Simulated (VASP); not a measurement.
Set up this calculation in VASP 6.6.1, as the native input.

```yaml
Task: single point
Functional: PBE
Dispersion: D3(BJ)
Potentials_or_basis: VASP PAW PBE potentials, release 64 (Al, As)
Cutoff: 400 eV
k_mesh: 9 × 9 × 1
Occupations: gaussian, width 0.05 eV
Spin: no spin polarisation
Dipole_correction: yes
Further_INCAR_settings: ALGO = Normal; EDIFF = 1e-06; NBANDS = 16; NELMDL = -8
```

The structure of AlAs lies in POSCAR:

```
AlAs
1.0
    4.0381638196      0.0000000000      0.0000000000
   -2.0190819098      3.4971524524      0.0000000000
    0.0000000000      0.0000000000     18.4172774201
Al As
2 2
Direct
    0.3333333333      0.6666666667      0.2692384220
    0.0000000000      1.0000000000      0.5096995178
    0.6666666667      0.3333333333      0.2443357885
    0.3333333333      0.6666666667      0.4847968843
```

One way to write it, as run:

INCAR

```
SYSTEM = AlAs
ALGO     = Normal         ! electronic algorithm
DIPOL    = 0.5 0.5 0.377
EDIFF    = 1E-6           ! SCF threshold, eV
ENCUT    = 400            ! plane-wave cutoff, eV
GGA      = PE             ! functional
GGA_COMPAT= .False.      
IDIPOL   = 3            
ISIF     = 2              ! what is computed and relaxed
ISMEAR   = 0              ! smearing method
IVDW     = 12             ! dispersion correction
LASPH    = .True.         ! aspherical terms in the spheres
LCHARG   = .False.        ! write CHGCAR
LDIPOL   = .True.       
LREAL    = .False.        ! projectors in reciprocal space
LWAVE    = .False.        ! write WAVECAR
NBANDS   = 16             ! bands
NELM     = 120            ! most SCF steps
NELMDL   = -8           
PREC     = Accurate       ! precision mode
SIGMA    = 0.05           ! smearing width, eV
```

KPOINTS

```
k-points
0
Gamma
  9 9 1
  0 0 0
```

Potentials or basis: VASP PAW PBE potentials, release 64 (Al, As).

Launch:

```sh
$ cat potpaw_PBE.64/Al/POTCAR potpaw_PBE.64/As/POTCAR > POTCAR
$ mpirun -np 1 vasp_std > vasp.out
```

It gave:

The largest force is 0.194 eV/Å, the band gap on the k mesh is 0.82 eV (least direct gap 1.10 eV) and the dispersion energy per atom is -0.172 eV.

It took 91 s on 1 thread of Intel(R) Xeon(R) Processor (Emerald Rapids) (shared host), peak memory 0.29 GiB.
